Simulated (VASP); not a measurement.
Wanted: the native input for a VASP 6.6.1 run.

| Quantity | Value |
| --- | --- |
| Task | relaxation of cell and atoms |
| Functional | r2SCAN |
| Potentials or basis | VASP PAW PBE potentials, release 64 (Li_sv) |
| Cutoff | 600 eV |
| k mesh | 24 × 24 × 6 |
| Occupations | gaussian, width 0.1 eV |
| Spin | no spin polarisation |
| Target pressure | 90 GPa |
| Dipole correction | no |
| Further INCAR settings | ALGO = Normal; EDIFF = 1e-06; IBRION = 2; EDIFFG = -0.008; NSW = 70; ISIF = 3 |

The system is Li.

```
Li
1.0
     2.23658    0.00000    0.00000
    -1.11829    1.93694    0.00000
     0.00000    0.00000    7.41329
Li
4
Direct
  0.00000 0.00000 0.00000
  0.33333 0.66667 0.25000
  0.00000 0.00000 0.50000
  0.66667 0.33333 0.75000
```

This isn't the form of Li at room conditions, which is bcc.

One way to write it, as run:

POSCAR

```
Li
1.0
    2.2365813975      0.0000000000      0.0000000000
   -1.1182906987      1.9369363079      0.0000000000
    0.0000000000      0.0000000000      7.4132897980
Li
4
Direct
    0.0000000000      0.0000000000      0.0000000000
    0.3333333333      0.6666666667      0.2500000000
    0.0000000000      0.0000000000      0.5000000000
    0.6666666667      0.3333333333      0.7500000000
```

INCAR.step1

```
PREC     = Accurate       # precision mode
ENCUT    = 600            # plane-wave cutoff, eV
ISMEAR   = 0              # smearing method
SIGMA    = 0.1            # smearing width, eV
LREAL    = False          # projectors in reciprocal space
LASPH    = True           # aspherical terms in the spheres
NELM     = 80             # most SCF steps
GGA      = PE             # functional
ALGO     = Normal         # electronic algorithm
EDIFF    = 1E-4           # SCF threshold, eV
LWAVE    = True           # write WAVECAR
LCHARG   = False          # write CHGCAR
```

INCAR.step2

```
PREC     = Accurate       # precision mode
ENCUT    = 600            # plane-wave cutoff, eV
EDIFF    = 1E-6           # SCF threshold, eV
ISMEAR   = 0              # smearing method
SIGMA    = 0.1            # smearing width, eV
LREAL    = False          # projectors in reciprocal space
LASPH    = True           # aspherical terms in the spheres
NELM     = 80             # most SCF steps
ALGO     = Normal         # electronic algorithm
ISIF     = 3              # what is computed and relaxed
LWAVE    = False          # write WAVECAR
LCHARG   = False          # write CHGCAR
METAGGA  = R2SCAN         # meta-GGA
LMIXTAU  = True         
IBRION   = 2              # ionic algorithm
NSW      = 70             # ionic steps
EDIFFG   = -0.008         # ionic threshold
PSTRESS  = 900.0        
ISTART   = 1
```

KPOINTS

```
Automatic mesh
0
Gamma
  24 24 6
```

Potentials or basis: VASP PAW PBE potentials, release 64 (Li_sv).

The run is started by

```bash
$ cat potpaw_PBE.64/Li_sv/POTCAR > POTCAR
$ cp INCAR.step1 INCAR
$ mpirun -np 1 vasp_std > vasp.out
$ cp INCAR.step2 INCAR
$ mpirun -np 1 vasp_std > vasp.out
```

Results of the run:

```
Relaxed volume                                             : 6.99 Å³/atom
Relaxed cell                                               : a = 2.117 Å, b = 2.117 Å, c = 7.205 Å, α = 90.00°, β = 90.00°, γ = 120.00°
Space group after relaxing (to 0.1 Å)                      : P6_3/mmc (No. 194)
Energy change on relaxing (the run minimises the enthalpy) : +492.3 meV/atom
Ionic steps                                                : 10
Pressure after relaxing                                    : 90.0 GPa
Band gap on the k mesh                                     : zero (bands 6 and 7 overlap by 6.22 eV)
```

Caveat: the cutoff is under 1.25 times the usual one of these potentials, so pressure, stress and relaxed cells hold a basis-set (Pulay) error; the cell is relaxed towards a set pressure, so the run minimises the enthalpy, not the energy; the PAW data sets were made with another functional, which shifts forces and pressure a little.

It took 46 min on 1 thread of Intel Xeon 8259CL, on a shared host, peak memory 0.22 GiB.
